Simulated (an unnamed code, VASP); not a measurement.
**One calculation of ZnCd2Se2S, two programs**

The input INCAR:

```
SYSTEM = ZnCd2Se2S
PREC = Accurate
ENCUT = 520
EDIFF = 1E-6
ISMEAR = 0
SIGMA = 0.1
LREAL = .FALSE.
LASPH = .TRUE.
NELM = 60
ALGO = Normal
ISIF = 2
LWAVE = .FALSE.
LCHARG = .FALSE.
GGA = PE
NBANDS = 66
```

The input KPOINTS:

```
regular mesh
0
G
  4 2 4
  0 0 0
```

File POSCAR:

```
ZnCd2Se2S
1.0
   -4.2008603283      0.0000000000      0.0000000000
    0.0000000000      7.2761035242      0.0000000000
    2.1004301642     -1.2126839207    -10.3644683000
Zn Cd Se S
2 4 4 2
Direct
    0.6033220000      0.8677740000      0.2066440000
    0.1033220000      0.3677740000      0.2066440000
    0.7728440000      0.5909480000      0.5456880000
    0.2728440000      0.0909480000      0.5456880000
    0.9373750000      0.9791250000      0.8747500000
    0.4373750000      0.4791250000      0.8747500000
    0.7230910000      0.9076970000      0.4461820000
    0.2230910000      0.4076970000      0.4461820000
    0.5667590000      0.5222530000      0.1335180000
    0.0667590000      0.0222530000      0.1335180000
    0.8961320000      0.6320440000      0.7922640000
    0.3961320000      0.1320440000      0.7922640000
```

Input for the unnamed code:

```yaml
crystal:
  lattice:
    - [-4.2008603283, 0.0, 0.0]
    - [0.0, 7.2761035242, 0.0]
    - [2.1004301642, -1.2126839207, -10.3644683]
  atoms:
    - { symbol: Zn, position: [0.603322, 0.867774, 0.206644] }
    - { symbol: Zn, position: [0.103322, 0.367774, 0.206644] }
    - { symbol: Cd, position: [0.772844, 0.590948, 0.545688] }
    - { symbol: Cd, position: [0.272844, 0.090948, 0.545688] }
    - { symbol: Cd, position: [0.937375, 0.979125, 0.87475] }
    - { symbol: Cd, position: [0.437375, 0.479125, 0.87475] }
    - { symbol: Se, position: [0.723091, 0.907697, 0.446182] }
    - { symbol: Se, position: [0.223091, 0.407697, 0.446182] }
    - { symbol: Se, position: [0.566759, 0.522253, 0.133518] }
    - { symbol: Se, position: [0.066759, 0.022253, 0.133518] }
    - { symbol: S, position: [0.896132, 0.632044, 0.792264] }
    - { symbol: S, position: [0.396132, 0.132044, 0.792264] }
basis:
  ecutwfc: 420
kpoints:
  mp_grid: { grid: [4, 2, 4] }
hamiltonian:
  xc: pbe
scf:
  occupations: { method: gaussian, width: 0.1 }
  lower_state_search: "off"
output:
  forces: true
  stress: true
  eigenvalues: true
```

Alike in both runs: task single point; functional PBE; k mesh 4 × 2 × 4; occupations gaussian, width 0.1 eV; no spin polarisation.

|  | VASP | unnamed code |
| --- | --- | --- |
| version | VASP 6.6.1 | unnamed code |
| potentials or method | VASP PAW PBE potentials, release 64 (Zn, Cd, Se, S) | scalar-relativistic, plane waves, PAW |
| plane-wave cutoff (eV) | 520 | 420 |
| valence electrons in the cell | 108 | 180 |

The unnamed code gave:

```
gap on the k mesh at the Fermi level (eV)                     : 0.67
least direct gap on the mesh (eV)                             : 0.67
pressure (GPa)                                                : 0.0
traceless stress, the component that is largest in VASP (GPa) : 0.15
rms of the force components (eV/Å)                            : 0.006
```

Problem. Estimate VASP's values.

Solution. gap on the k mesh at the Fermi level (eV): 0.67; least direct gap on the mesh (eV): 0.67; pressure (GPa): 0.3; traceless stress, the component that is largest in VASP (GPa): 0.15; rms of the force components (eV/Å): 0.008.

Atom by atom the forces differ by 0.005 eV/Å (rms over components). VASP's potentials hold 108 valence electrons a cell and the unnamed code's 180, so a difference there can come from the potentials and not from the codes.

The k mesh is coarse, so the values compare programs but aren't converged.

Cost of the runs:

- unnamed code: 4.7 s of wall time on 4 threads of an Intel Xeon 6975P-C (Granite Rapids), started by `dft run input.yaml --threads 4 --pin off --max-ram 8192MiB --backend cpu --events-out ev --progress --plain --runs-dir out`.

Each time is that of a single run on a host shared with other jobs, which can slow it. A run may also have computed things that aren't shown. The unnamed code was a development build.
